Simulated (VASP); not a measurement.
# SbSe (Fm-3m) in VASP: single point with PBE

Aim: the single point of SbSe with PBE.

Everything below comes from runs of VASP 6.6.1. Logs are shortened: lines on timing, memory, paths and dates and some standing lists are left out, and cuts for length are marked.

## (1) The cell of the first run

It takes space group Fm-3m (No. 225, cubic). Conventional cell: a = 5.977 Å, b = 5.977 Å, c = 5.977 Å, α = 90.00°, β = 90.00°, γ = 90.00°. Sb (site symmetry m-3m) has 6 Se at 2.99 Å within 3.9 Å. Se (site symmetry m-3m) has 6 Sb at 2.99 Å within 3.9 Å.

## (2) Single point, PBE

File POSCAR:

```
SbSe
1.0
    0.0000000000      2.9882860000      2.9882860000
    2.9882860000      0.0000000000      2.9882860000
    2.9882860000      2.9882860000      0.0000000000
Sb Se
1 1
Direct
    0.0000000000      0.0000000000      0.0000000000
    0.5000000000      0.5000000000      0.5000000000
```

File INCAR.step1:

```
ALGO = Normal ; EDIFF = 1E-6
ENCUT = 400 ; GGA = PE
GGA_COMPAT = F ; ISIF = 2
ISMEAR = -1 ; LASPH = T
LCHARG = T ; LORBIT = 11
LREAL = F ; LWAVE = F
NBANDS = 12 ; NEDOS = 2001
NELM = 120 ; PREC = Accurate
SIGMA = 0.1
```

File KPOINTS.step1:

```
k-points
0
Gamma
  10 10 10
```

File INCAR.step2:

```
ALGO = Normal ; EDIFF = 1E-6
ENCUT = 400 ; GGA = PE
GGA_COMPAT = F ; ICHARG = 11
ISIF = 2 ; ISMEAR = -5
LASPH = T ; LCHARG = F
LORBIT = 10 ; LREAL = F
LWAVE = F ; NEDOS = 1001
NELM = 120 ; PREC = Accurate
SIGMA = 0.1
```

File KPOINTS.step2:

```
k-points
0
Gamma
  15 15 15
```

Potentials or basis: VASP PAW PBE potentials, release 64 (Sb, Se).

Command:

```console
$ cat potpaw_PBE.64/Sb/POTCAR potpaw_PBE.64/Se/POTCAR > POTCAR
$ cp INCAR.step1 INCAR
$ cp KPOINTS.step1 KPOINTS
$ mpirun -np 1 vasp_std > vasp.out
$ cp INCAR.step2 INCAR
$ cp KPOINTS.step2 KPOINTS
$ mpirun -np 1 vasp_std > vasp.out
```

OUTCAR:

```text
EDIFF = 1E-6
   ENCUT = 400
   GGA = PE
   ICHARG = 11
   ISIF = 2
   ISMEAR = -5
   LASPH = T
   LORBIT = 10
   LREAL = F
   NELM = 120
   PREC = Accurate

 ion  position               nearest neighbor table
   1  0.000  0.000  0.000-   2 2.99   2 2.99   2 2.99   2 2.99   2 2.99   2 2.99
   2  0.500  0.500  0.500-   1 2.99   1 2.99   1 2.99   1 2.99   1 2.99   1 2.99

  LATTYP: Found a face centered cubic cell.
 ALAT       =     5.9765720000

  Lattice vectors:

 A1 = (   0.0000000000,   2.9882860000,   2.9882860000)
 A2 = (   2.9882860000,   0.0000000000,   2.9882860000)
 A3 = (   2.9882860000,   2.9882860000,   0.0000000000)

Analysis of symmetry for initial positions (statically):
=====================================================================
 Subroutine PRICEL returns:
 Original cell was already a primitive cell.

 Routine SETGRP: Setting up the symmetry group for a
 face centered cubic supercell.

 Subroutine GETGRP returns: Found 48 space group operations
 (whereof 48 operations were pure point group operations)
 out of a pool of 48 trial point group operations.

The static configuration has the point symmetry O_h .

Analysis of symmetry for dynamics (positions and initial velocities):
=====================================================================
 Subroutine PRICEL returns:
 Original cell was already a primitive cell.

 Routine SETGRP: Setting up the symmetry group for a
 face centered cubic supercell.

 Subroutine GETGRP returns: Found 48 space group operations
 (whereof 48 operations were pure point group operations)
 out of a pool of 48 trial point group operations.

The dynamic configuration has the point symmetry O_h .

 Subroutine INISYM returns: Found 48 space group operations
 (whereof 48 operations are pure point group operations),
 and found     1 'primitive' translations

----------------------------------------------------------------------------------------

                                     Primitive cell

  volume of cell :      53.3699

  direct lattice vectors                    reciprocal lattice vectors
     0.000000000  2.988286000  2.988286000    -0.167319995  0.167319995  0.167319995
     2.988286000  0.000000000  2.988286000     0.167319995 -0.167319995  0.167319995
     2.988286000  2.988286000  0.000000000     0.167319995  0.167319995 -0.167319995

  length of vectors
     4.226074589  4.226074589  4.226074589     0.289806733  0.289806733  0.289806733

[... 94 lines left out ...]
   NUPDOWN=      -1.0000    fix difference up-down
   EMIN   =  10.00;   EMAX   =-10.00  energy-range for DOS
   EFERMI =   0.00;   METHOD = LEGACY
   ISMEAR =    -5;   SIGMA  =   0.10  broadening in eV -4-tet -1-fermi 0-gaus
   EFERMI_NEDOS =   21; number of points for ismear=-14 and -15
   IALGO  =     38    algorithm
   IMIX   =      4    mixing-type and parameters
     AMIX     =   0.40;   BMIX     =  1.00
     AMIX_MAG =   1.60;   BMIX_MAG =  1.00
  volume/ion in A,a.u.               =      26.68       180.08
  Fermi-wavevector in a.u.,A,eV,Ry     =   0.967031  1.827423 12.723464  0.935148
  Thomas-Fermi vector in A             =   2.096882
   LORBIT       =     10    0 simple, 1 ext, 2 COOP (PROOUT), +10 PAW based schemes
   GGA     = PE    functional components
   LHFCALC =     F    Hartree Fock is set to
   AEXX    =    0.0000 exact exchange contribution
   IVDW    =     0    specifies the selected vdW correction
   LEPSILON=     F    determine dielectric tensor
   LRPA    =     F    only Hartree local field effects (RPA)
 non-spin polarized calculation
 Fermi weights with tetrahedron method with Bloechl corrections
  energy-cutoff  :      400.00
  volume of cell :       53.37
 maximum number of plane-waves:       983

 number of electron      11.0000000 magnetization

 Free energy of the ion-electron system (eV)
  ---------------------------------------------------
  ext. energy  EPLUGINS =         0.00000000
  ---------------------------------------------------
  free energy    TOTEN  =        -7.69965541 eV

  energy without entropy =       -7.69965541  energy(sigma->0) =       -7.69965541

 E-fermi :   6.2578     XC(G=0):  -9.6641

 val. band max:        6.3531457986   @ k =  -0.2667   0.2667   0.0000
 cond. band min:       5.9680447010   @ k =   0.4000   0.0000   0.0000
 fundamental gap:     -0.3851010975
 Fermi energy:         6.2578471155

 k-point     1 :       0.0000    0.0000    0.0000
  band No.  band energies     occupation
      1      -8.6110      2.00000
      2      -1.0671      2.00000
      3       3.1816      2.00000
      4       3.1816      2.00000
      5       3.1816      2.00000
      6       8.7237      0.00000
      7       8.7237      0.00000
      8       8.7237      0.00000
      9      11.2478      0.00000
[... 265 lines left out ...]
 k-point    24 :       0.2000    0.1333    0.0000
  band No.  band energies     occupation
      1      -8.2928      2.00000
      2      -1.9305      2.00000
      3       2.7459      2.00000
      4       2.7725      2.00000
      5       4.4133      2.00000
      6       6.0932      1.50809
      7       8.6600      0.00000
      8       8.6665      0.00000
      9      10.2331      0.00000

 [... further k-points ...]

------------------------ aborting loop because EDIFF is reached ----------------------------------------

  FORCE on cell =-STRESS in cart. coord.  units (eV):
  Direction    XX          YY          ZZ          XY          YZ          ZX
  --------------------------------------------------------------------------------------
  -------------------------------------------------------------------------------------
  Total        0.2025922      0.2025922      0.2025922      0.0000000      0.0000000     -0.0000000
  in kB        6.0818657      6.0818657      6.0818657      0.0000000      0.0000000     -0.0000000
  external PRESSURE =       6.0818657 kB  Pullay stress =       0.0000000 kB

 VOLUME and BASIS-vectors are now :
 -----------------------------------------------------------------------------
  energy-cutoff  :      400.00
  volume of cell :       53.37
      direct lattice vectors                 reciprocal lattice vectors
     0.000000000  2.988286000  2.988286000    -0.167319995  0.167319995  0.167319995
     2.988286000  0.000000000  2.988286000     0.167319995 -0.167319995  0.167319995
     2.988286000  2.988286000  0.000000000     0.167319995  0.167319995 -0.167319995

 POSITION                                       TOTAL-FORCE (eV/Angst)
 -----------------------------------------------------------------------------------
      0.00000      0.00000      0.00000         0.000000     -0.000000     -0.000000
      2.98829      2.98829      2.98829        -0.000000      0.000000      0.000000
 -----------------------------------------------------------------------------------
    total drift:                                0.000000      0.000000      0.000000

  FREE ENERGIE OF THE ION-ELECTRON SYSTEM (eV)
  ---------------------------------------------------
  free  energy   TOTEN  =        -7.6996554115 eV

  energy  without entropy=       -7.6996554115  energy(sigma->0) =       -7.69965541

 total charge

# of ion       s       p       d       tot
------------------------------------------
    1        1.279   0.983   0.036   2.298
    2        1.520   2.175   0.041   3.737
--------------------------------------------------
tot          2.799   3.158   0.077   6.034
```

OUTCAR.step1:

```text
EDIFF = 1E-6
   ENCUT = 400
   GGA = PE
   ISIF = 2
   ISMEAR = -1
   LASPH = T
[... 584 lines left out ...]
    total drift:                                0.000000      0.000000      0.000000

  FREE ENERGIE OF THE ION-ELECTRON SYSTEM (eV)
  ---------------------------------------------------
  free  energy   TOTEN  =        -7.7265306466 eV

  energy  without entropy=       -7.6841123835  energy(sigma->0) =       -7.70532152

 total charge

# of ion       s       p       d       tot
------------------------------------------
    1        1.278   0.984   0.036   2.299
    2        1.518   2.177   0.042   3.737
--------------------------------------------------
tot          2.796   3.161   0.078   6.035
```

OSZICAR.step1:

```text
N       E                     dE             d eps       ncg     rms          rms(c)
DAV:   1     0.330649813421E+02    0.33065E+02   -0.34274E+03  1128   0.548E+02
DAV:   2    -0.565887134500E+01   -0.38724E+02   -0.37160E+02  1548   0.113E+02
DAV:   3    -0.777654185541E+01   -0.21177E+01   -0.20938E+01  1380   0.277E+01
DAV:   4    -0.779182397499E+01   -0.15282E-01   -0.15279E-01  1344   0.291E+00
DAV:   5    -0.779196989861E+01   -0.14592E-03   -0.14592E-03  1360   0.290E-01    0.425E+00
DAV:   6    -0.772260002690E+01    0.69370E-01   -0.31761E-01  1232   0.190E+00    0.250E+00
DAV:   7    -0.772556676726E+01   -0.29667E-02   -0.27406E-02  1360   0.808E-01    0.978E-01
DAV:   8    -0.772643964727E+01   -0.87288E-03   -0.29567E-03  1252   0.271E-01    0.110E-01
DAV:   9    -0.772651380783E+01   -0.74161E-04   -0.42537E-04  1380   0.103E-01    0.519E-02
DAV:  10    -0.772652966778E+01   -0.15860E-04   -0.55081E-05  1316   0.462E-02    0.949E-03
DAV:  11    -0.772653064663E+01   -0.97885E-06   -0.19330E-06  1348   0.871E-03
   1 F= -.77265306E+01 E0= -.77053215E+01  d E =-.424183E-01
```

Wall time 23 s (1 thread of Intel Xeon 8481C, shared host); peak memory 0.18 GiB.

Results:

```
Valence electrons inside the program's atomic spheres : Sb 2.30; Se 3.74
```

Caveat: spin-orbit coupling is left out, which moves the levels of the heavy elements; an odd number of electrons without spin polarisation forces a metal; a magnetic or distorted state may lie lower.
